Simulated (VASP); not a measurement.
# Ir (P6_3/mmc) in VASP: notebook

Ir is run at these levels: PBE; tasks: single point, relaxation of cell and atoms.

Everything below comes from runs of VASP 6.6.1. Logs are shortened: lines on timing, memory, paths and dates and some standing lists are left out, and cuts for length are marked.

## 1. The cell of the first run

The structure is hexagonal, space group P6_3/mmc (No. 194). Conventional cell: a = 2.664 Å, b = 2.664 Å, c = 4.323 Å, α = 90.00°, β = 90.00°, γ = 120.00°. Within 3.5 Å of Ir (site symmetry -6m2) lie 12 Ir at 2.65 to 2.66 Å.

This isn't the form of Ir at room conditions, which is fcc.

## 2. Single point, PBE

Contents of INCAR:

```
PREC = Accurate
ENCUT = 500
EDIFF = 1E-6
ISMEAR = 1
SIGMA = 0.1
LREAL = False
LASPH = True
NELM = 120
ALGO = Normal
ISIF = 2
LWAVE = False
LCHARG = True
GGA = PE
LELF = True
LVHAR = True
NBANDS = 16
GGA_COMPAT = False
```

Contents of KPOINTS:

```
Automatic mesh
0
Gamma
  9 9 5
```

Contents of POSCAR:

```
Ir
1.0
    2.6638326223      0.0000000000      0.0000000000
   -1.3319163112      2.3069467224      0.0000000000
    0.0000000000      0.0000000000      4.3228289284
Ir
2
Direct
    0.3333333333      0.6666666667      0.2500000000
    0.6666666667      0.3333333333      0.7500000000
```

Potentials or basis: VASP PAW PBE potentials, release 64 (Ir).

Command:

```console
$ cat potpaw_PBE.64/Ir/POTCAR > POTCAR
$ mpirun -np 1 vasp_std > vasp.out
```

OUTCAR:

```text
PREC = Accurate
   ENCUT = 500
   EDIFF = 1E-6
   ISMEAR = 1
   LREAL = False
   LASPH = True
   NELM = 120
   ISIF = 2
   GGA = PE

 ion  position               nearest neighbor table
   1  0.333  0.667  0.250-   2 2.65   2 2.65   2 2.65   2 2.65   2 2.65   2 2.65
   2  0.667  0.333  0.750-   1 2.65   1 2.65   1 2.65   1 2.65   1 2.65   1 2.65

  LATTYP: Found a hexagonal cell.
 ALAT       =     2.6638326223
 C/A-ratio  =     1.6227854904

  Lattice vectors:

 A1 = (   2.6638326223,   0.0000000000,   0.0000000000)
 A2 = (  -1.3319163112,   2.3069467224,   0.0000000000)
 A3 = (   0.0000000000,   0.0000000000,   4.3228289284)

Analysis of symmetry for initial positions (statically):
=====================================================================
 Subroutine PRICEL returns:
 Original cell was already a primitive cell.

 Routine SETGRP: Setting up the symmetry group for a
 hexagonal supercell.

 Subroutine GETGRP returns: Found 24 space group operations
 (whereof 12 operations were pure point group operations)
 out of a pool of 24 trial point group operations.

The static configuration has the point symmetry D_3d.
 The point group associated with its full space group is D_6h.

Analysis of symmetry for dynamics (positions and initial velocities):
=====================================================================
 Subroutine PRICEL returns:
 Original cell was already a primitive cell.

 Routine SETGRP: Setting up the symmetry group for a
 hexagonal supercell.

 Subroutine GETGRP returns: Found 24 space group operations
 (whereof 12 operations were pure point group operations)
 out of a pool of 24 trial point group operations.

The dynamic configuration has the point symmetry D_3d.
 The point group associated with its full space group is D_6h.

 Subroutine INISYM returns: Found 24 space group operations
 (whereof 12 operations are pure point group operations),
 and found     1 'primitive' translations

----------------------------------------------------------------------------------------

                                     Primitive cell

  volume of cell :      26.5652

  direct lattice vectors                    reciprocal lattice vectors
     2.663832622  0.000000000  0.000000000     0.375398961  0.216736691  0.000000000
    -1.331916311  2.306946722  0.000000000     0.000000000  0.433473383  0.000000000
     0.000000000  0.000000000  4.322828928     0.000000000  0.000000000  0.231329996

  length of vectors
     2.663832622  2.663832622  4.322828928     0.433473383  0.433473383  0.231329996

  position of ions in fractional coordinates (direct lattice)
     0.333333333  0.666666667  0.250000000
     0.666666667  0.333333333  0.750000000

  ion indices of the primitive-cell ions
   primitive index   ion index
                 1           1
                 2           2

----------------------------------------------------------------------------------------

 KPOINTS: Automatic mesh

Automatic generation of k-mesh.
 Grid dimensions read from file:
 generate k-points for:    9    9    5

 Generating k-lattice:

  Cartesian coordinates                     Fractional coordinates (reciprocal lattice)
     0.041710996  0.024081855  0.000000000     0.111111111  0.000000000  0.000000000
     0.000000000  0.048163709  0.000000000     0.000000000  0.111111111  0.000000000
     0.000000000  0.000000000  0.046265999     0.000000000  0.000000000  0.200000000

  Length of vectors
     0.048163709  0.048163709  0.046265999

  Shift w.r.t. Gamma in fractional coordinates (k-lattice)
     0.000000000  0.000000000  0.000000000

 Subroutine IBZKPT returns following result:
 ===========================================

 Found     36 irreducible k-points:

 Following reciprocal coordinates:
            Coordinates               Weight
  0.000000  0.000000  0.000000      1.000000
  0.111111 -0.000000  0.000000      6.000000
  0.222222 -0.000000  0.000000      6.000000
  0.333333 -0.000000  0.000000      6.000000
  0.444444 -0.000000  0.000000      6.000000
  0.111111  0.111111  0.000000      6.000000
[... 16 lines left out ...]
  0.333333  0.222222  0.200000     24.000000
  0.333333  0.333333  0.200000      4.000000
 [... further k-points ...]
   k-points           NKPTS =     36   k-points in BZ     NKDIM =     36   number of bands    NBANDS=     16
   number of dos      NEDOS =    301   number of ions     NIONS =      2
   total plane-waves  NPLWV =  12800
   dimension x,y,z NGX =    20 NGY =   20 NGZ =   32
   dimension x,y,z NGXF=    40 NGYF=   40 NGZF=   64
   ions per type =               2
   NGX,Y,Z   is equivalent  to a cutoff of  12.48, 12.48, 12.31 a.u.
   NGXF,Y,Z  is equivalent  to a cutoff of  24.96, 24.96, 24.61 a.u.
 SYSTEM =  unknown system
   PREC   = accura    normal or accurate (medium, high low for compatibility)
   ISTART =      0    job   : 0-new  1-cont  2-samecut
   ICHARG =      2    charge: 1-file 2-atom 10-const
   ISPIN  =      1    spin polarized calculation?
   LNONCOLLINEAR =      F non collinear calculations
   LSORBIT =      F    spin-orbit coupling
   LASPH  =      T    aspherical Exc in radial PAW
   ENCUT  =  500.0 eV  36.75 Ry    6.06 a.u.   4.86  4.86  7.88*2*pi/ulx,y,z
   NELM   =    120;   NELMIN=  2; NELMDL= -5     # of ELM steps
   EDIFF  = 0.1E-05   stopping-criterion for ELM
   LREAL  =      F    real-space projection
   EDIFFG = 0.1E-04   stopping-criterion for IOM
   NSW    =      0    number of steps for IOM
   IBRION =     -1    ionic relax: 0-MD 1-quasi-New 2-CG
   NFREE  =      0    steps in history (QN), initial steepest desc. (CG)
   ISIF   =      2    stress and relaxation
   ISYM   =      2    0-nonsym 1-usesym 2-fastsym
   POTIM  = 0.5000    time-step for ionic-motion
   TEBEG  =    0.0;   TEEND  =   0.0 temperature during run
   PSTRESS=    0.0 pullay stress
   NELECT =      18.0000    total number of electrons
   NUPDOWN=      -1.0000    fix difference up-down
   EMIN   =  10.00;   EMAX   =-10.00  energy-range for DOS
   EFERMI =   0.00;   METHOD = LEGACY
   ISMEAR =     1;   SIGMA  =   0.10  broadening in eV -4-tet -1-fermi 0-gaus
   EFERMI_NEDOS =   21; number of points for ismear=-14 and -15
   IALGO  =     38    algorithm
   IMIX   =      4    mixing-type and parameters
     AMIX     =   0.40;   BMIX     =  1.00
     AMIX_MAG =   1.60;   BMIX_MAG =  1.00
  volume/ion in A,a.u.               =      13.28        89.64
  Fermi-wavevector in a.u.,A,eV,Ry     =   1.437898  2.717234 28.130744  2.067551
  Thomas-Fermi vector in A             =   2.556925
   LORBIT       =      0    0 simple, 1 ext, 2 COOP (PROOUT), +10 PAW based schemes
   GGA     = PE    functional components
   LHFCALC =     F    Hartree Fock is set to
   AEXX    =    0.0000 exact exchange contribution
   IVDW    =     0    specifies the selected vdW correction
   LEPSILON=     F    determine dielectric tensor
   LRPA    =     F    only Hartree local field effects (RPA)
 non-spin polarized calculation
 Methfessel and Paxton  Order N= 1 SIGMA  =   0.10
  energy-cutoff  :      500.00
  volume of cell :       26.57
 maximum number of plane-waves:       699
 NGX is ok and might be reduce to    20

 number of electron      17.9999998 magnetization

 Free energy of the ion-electron system (eV)
  ---------------------------------------------------
  ext. energy  EPLUGINS =         0.00000000
  ---------------------------------------------------
  free energy    TOTEN  =       -17.24021715 eV

  energy without entropy =      -17.24055183  energy(sigma->0) =      -17.24032871

 E-fermi :  11.5988     XC(G=0): -14.3672

 val. band max:       11.5575549986   @ k =   0.4444   0.1111   0.2000
 cond. band min:      11.6162670018   @ k =   0.3333   0.3333   0.0000
 fundamental gap:      0.0587120032
 Fermi energy:        11.5987674154

 k-point     1 :       0.0000    0.0000    0.0000
  band No.  band energies     occupation
      1      -0.2762      2.00000
      2       2.7634      2.00000
      3       7.2861      2.00000
      4       7.4256      2.00000
      5       7.4256      2.00000
      6       8.1609      2.00000
[... 8 lines left out ...]
     15      28.0322      0.00000
     16      29.2865      0.00000

 k-point     2 :       0.1111   -0.0000    0.0000
  band No.  band energies     occupation
      1       0.2331      2.00000
      2       3.2087      2.00000
      3       6.6824      2.00000
      4       7.8018      2.00000
      5       7.8691      2.00000
      6       8.0335      2.00000
[... 8 lines left out ...]
     15      28.6746      0.00000
     16      30.0854      0.00000

 k-point     3 :       0.2222   -0.0000    0.0000
  band No.  band energies     occupation
      1       1.5603      2.00000
      2       4.0175      2.00000
      3       6.1815      2.00000
      4       6.3475      2.00000
      5       7.3238      2.00000
      6       8.0608      2.00000
[... 8 lines left out ...]
     15      28.2035      0.00000
     16      29.1449      0.00000

 k-point     4 :       0.3333   -0.0000    0.0000
  band No.  band energies     occupation
      1       2.9425      2.00000
      2       3.8458      2.00000
      3       4.8969      2.00000
      4       6.7052      2.00000
      5       7.4679      2.00000
      6       7.6542      2.00000
[... 8 lines left out ...]
     15      26.0640      0.00000
     16      26.3896      0.00000

 k-point     5 :       0.4444   -0.0000    0.0000
  band No.  band energies     occupation
      1       3.3472      2.00000
      2       3.5675      2.00000
      3       4.1368      2.00000
      4       7.1316      2.00000
      5       7.6492      2.00000
      6       7.7581      2.00000
[... 8 lines left out ...]
     15      23.8164      0.00000
     16      24.6279      0.00000

 k-point     6 :       0.1111    0.1111    0.0000
  band No.  band energies     occupation
      1       1.1702      2.00000
      2       3.9407      2.00000
      3       6.0616      2.00000
      4       6.9410      2.00000
      5       7.5099      2.00000
      6       7.8963      2.00000
[... 8 lines left out ...]
     15      28.6125      0.00000
     16      29.4888      0.00000

 k-point     7 :       0.2222    0.1111    0.0000
  band No.  band energies     occupation
      1       2.6670      2.00000
      2       4.4408      2.00000
      3       5.4452      2.00000
      4       5.8521      2.00000
      5       7.2762      2.00000
      6       7.3794      2.00000
[... 8 lines left out ...]
     15      25.8217      0.00000
     16      27.5655      0.00000

 k-point     8 :       0.3333    0.1111    0.0000
  band No.  band energies     occupation
      1       3.7072      2.00000
      2       3.9844      2.00000
      3       4.4251      2.00000
      4       6.7421      2.00000
      5       6.9981      2.00000
      6       7.9233      2.00000
[... 8 lines left out ...]
     15      23.0554      0.00000
     16      26.3034      0.00000

 k-point     9 :       0.4444    0.1111    0.0000
  band No.  band energies     occupation
      1       3.7172      2.00000
      2       3.9429      2.00000
      3       4.0697      2.00000
      4       6.9648      2.00000
      5       7.4636      2.00000
      6       7.6282      2.00000
[... 8 lines left out ...]
     15      23.1913      0.00000
     16      24.9320      0.00000
[... 172 lines left out ...]
 k-point    19 :       0.2222    0.1111    0.2000
  band No.  band energies     occupation
      1       2.8478      2.00000
      2       4.6562      2.00000
      3       5.1401      2.00000
      4       6.0235      2.00000
      5       6.8941      2.00000
      6       7.8136      2.00000
[... 8 lines left out ...]
     15      26.3625      0.00000
     16      27.9349      0.00000

 k-point    20 :       0.3333    0.1111    0.2000
  band No.  band energies     occupation
      1       3.3254      2.00000
      2       4.1554      2.00000
      3       5.0223      2.00000
      4       5.8502      2.00000
      5       7.1943      2.00000
      6       8.2068      2.00000
[... 8 lines left out ...]
     15      23.8869      0.00000
     16      26.5246      0.00000

 k-point    21 :       0.4444    0.1111    0.2000
  band No.  band energies     occupation
      1       3.2378      2.00000
      2       3.8956      2.00000
      3       5.2131      2.00000
      4       5.7091      2.00000
      5       6.9412      2.00000
      6       8.7200      2.00000
[... 8 lines left out ...]
     15      23.2211      0.00000
     16      26.4434      0.00000

 k-point    22 :       0.2222    0.2222    0.2000
  band No.  band energies     occupation
      1       4.0035      2.00000
      2       4.4320      2.00000
      3       5.3182      2.00000
      4       5.6271      2.00000
      5       7.1339      2.00000
      6       7.5585      2.00000
[... 8 lines left out ...]
     15      24.5928      0.00000
     16      27.3595      0.00000

 k-point    23 :       0.3333    0.2222    0.2000
  band No.  band energies     occupation
      1       3.9628      2.00000
      2       4.8782      2.00000
      3       5.1304      2.00000
      4       5.7372      2.00000
      5       6.8417      2.00000
      6       7.7394      2.00000
[... 8 lines left out ...]
     15      24.0112      0.00000
     16      26.6766      0.00000

 k-point    24 :       0.3333    0.3333    0.2000
  band No.  band energies     occupation
      1       4.4093      2.00000
      2       5.0638      2.00000
      3       5.0638      2.00000
      4       6.0600      2.00000
      5       7.0287      2.00000
      6       7.0287      2.00000
[... 8 lines left out ...]
     15      23.6812      0.00000
     16      24.4598      0.00000

 [... further k-points ...]

------------------------ aborting loop because EDIFF is reached ----------------------------------------

  FORCE on cell =-STRESS in cart. coord.  units (eV):
  Direction    XX          YY          ZZ          XY          YZ          ZX
  --------------------------------------------------------------------------------------
  -------------------------------------------------------------------------------------
  Total        6.8076779      6.8076779      6.7873371     -0.0000000      0.0000000      0.0000000
  in kB      410.5792848    410.5792848    409.3525054     -0.0000000      0.0000000      0.0000000
  external PRESSURE =     410.1703583 kB  Pullay stress =       0.0000000 kB

 VOLUME and BASIS-vectors are now :
 -----------------------------------------------------------------------------
  energy-cutoff  :      500.00
  volume of cell :       26.57
      direct lattice vectors                 reciprocal lattice vectors
     2.663832622  0.000000000  0.000000000     0.375398961  0.216736691  0.000000000
    -1.331916311  2.306946722  0.000000000     0.000000000  0.433473383  0.000000000
     0.000000000  0.000000000  4.322828928     0.000000000  0.000000000  0.231329996

 POSITION                                       TOTAL-FORCE (eV/Angst)
 -----------------------------------------------------------------------------------
     -0.00000      1.53796      1.08071         0.000000     -0.000000      0.000000
      1.33192      0.76898      3.24212        -0.000000      0.000000      0.000000
 -----------------------------------------------------------------------------------
    total drift:                               -0.000000      0.000000     -0.000000

  FREE ENERGIE OF THE ION-ELECTRON SYSTEM (eV)
  ---------------------------------------------------
  free  energy   TOTEN  =       -17.2402171473 eV

  energy  without entropy=      -17.2405518343  energy(sigma->0) =      -17.24032871
```

Wall time 9.1 s (1 thread of Intel Xeon (Emerald Rapids), shared host); peak memory 0.14 GiB.

Results:

| Quantity | Value |
| --- | --- |
| Free energy | -17.2402 eV |
| Pressure | 41.0 GPa |
| Band gap on the k mesh | zero (bands 9 and 10 overlap by 3.46 eV) |

Caveat: the cell stands under pressure; spin-orbit coupling is left out, which moves the levels of the heavy elements.

[end of part 1 of 2]

The gap in the log of VASP goes by the Fermi energy; the results here count the filled bands.